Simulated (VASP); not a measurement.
A run of VASP 6.6.1 is set up as follows.

Contents of INCAR:

```
SYSTEM = BaZnSbF
PREC = Accurate
ENCUT = 600
EDIFF = 1E-6
ISMEAR = -1
SIGMA = 0.1
LREAL = .FALSE.
LASPH = .TRUE.
NELM = 100
ALGO = Normal
ISIF = 3
LWAVE = .FALSE.
LCHARG = .FALSE.
GGA = PS
IBRION = 2
NSW = 80
EDIFFG = -0.01
```

The input KPOINTS:

```
Automatic mesh
0
G
  7 7 4
  0 0 0
```

Contents of POSCAR:

```
BaZnSbF
1.0
    4.4383500000      0.0000000000      0.0000000000
    0.0000000000      4.4383500000      0.0000000000
    0.0000000000      0.0000000000      9.7789100000
Ba Zn Sb F
2 2 2 2
Direct
    0.0000000000      0.5000000000      0.3507900000
    0.5000000000      0.0000000000      0.6492100000
    0.5000000000      0.5000000000      0.0000000000
    0.0000000000      0.0000000000      0.0000000000
    0.5000000000      0.0000000000      0.1660400000
    0.0000000000      0.5000000000      0.8339600000
    0.5000000000      0.5000000000      0.5000000000
    0.0000000000      0.0000000000      0.5000000000
```

Potentials or basis: VASP PAW PBE potentials, release 64 (Ba_sv, Zn, Sb, F).

Command:

```console
$ cat potpaw_PBE.64/Ba_sv/POTCAR potpaw_PBE.64/Zn/POTCAR potpaw_PBE.64/Sb/POTCAR potpaw_PBE.64/F/POTCAR > POTCAR
$ mpirun -np 1 vasp_std > vasp.out
```

**Question.** Predict the relaxed volume.

**Answer.** 23.58 Å³/atom.

**Question.** Estimate the space group after relaxing (to 0.1 Å).

**Answer.** P4/nmm (No. 129).

**Question.** What does it give for the relaxed cell?

**Answer.** a = 4.416 Å, b = 4.416 Å, c = 9.677 Å, α = 90.00°, β = 90.00°, γ = 90.00°.

**Question.** Predict the band gap on the k mesh.

**Answer.** Zero (bands 34 and 35 overlap by 0.02 eV).

Final structure:
```
Ba Zn Sb F
1.0
     4.41551    0.00000    0.00000
     0.00000    4.41551    0.00000
     0.00000    0.00000    9.67707
Ba Zn Sb F
2 2 2 2
Direct
  0.00000 0.50000 0.34832
  0.50000 0.00000 0.65168
  0.50000 0.50000 0.00000
  0.00000 0.00000 0.00000
  0.50000 0.00000 0.16654
  0.00000 0.50000 0.83346
  0.50000 0.50000 0.50000
  0.00000 0.00000 0.50000
```

Caveat: semilocal functionals underestimate gaps, and a narrow one can read as zero; the PAW data sets were made with another functional, which shifts forces and pressure a little; spin-orbit coupling is left out, which moves the levels of the heavy elements.

Cost: the PBEsol cell relaxation behind this (8 atoms in its input) took 33 min of wall time on one MPI rank of AMD EPYC 7R13. The host was shared with other jobs.
